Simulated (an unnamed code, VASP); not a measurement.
## CaNb in VASP and in the unnamed code

```
Ca Nb
1.0
     3.67236    0.00000    0.00000
     0.00000    3.67236    0.00000
     0.00000    0.00000    3.67236
Ca Nb
1 1
Direct
  0.00000 0.00000 0.00000
  0.50000 0.50000 0.50000
```

Alike in both runs: functional PBE; k mesh 16 × 16 × 16; occupations gaussian, width 0.1 eV; no spin polarisation.

The unnamed code relaxed the structure, and its values are those at the end. VASP's run is a single point on that final structure, the one shown.

|  | VASP | unnamed code |
| --- | --- | --- |
| version | VASP 6.6.1 | unnamed code |
| potentials or method | VASP PAW PBE potentials, release 64 (Ca_sv, Nb_sv) | scalar-relativistic, plane waves, PAW |
| plane-wave cutoff (eV) | 520 | 420 |
| valence electrons in the cell | 23 | 23 |

|  | VASP | unnamed code | unnamed code less VASP |
| --- | --- | --- | --- |
| gap on the k mesh at the Fermi level (eV) | none | none | - |
| pressure (GPa) | 0.0 | 0.0 | -0.03 |

A gap of «none» marks a metal or a gap that the smearing closes.

Cost of the runs:

|  | VASP | unnamed code |
| --- | --- | --- |
| wall time | not given | 28 s |
| run on | 1 core | 1 thread |
| processor | Intel Xeon 6975P-C (Granite Rapids) | Intel Xeon Platinum 8375C (Ice Lake) |
| launch command | `mpirun -np 1 vasp_std > vasp.out` | `dft run input.yaml --threads 1 --pin off --max-ram 2560MiB --backend cpu --events-out ev --progress --plain --runs-dir out` |

Each time is that of a single run on a shared host, so it is rough. The unnamed code's time covers its whole relaxation, of 4 steps. The unnamed code was a development build.
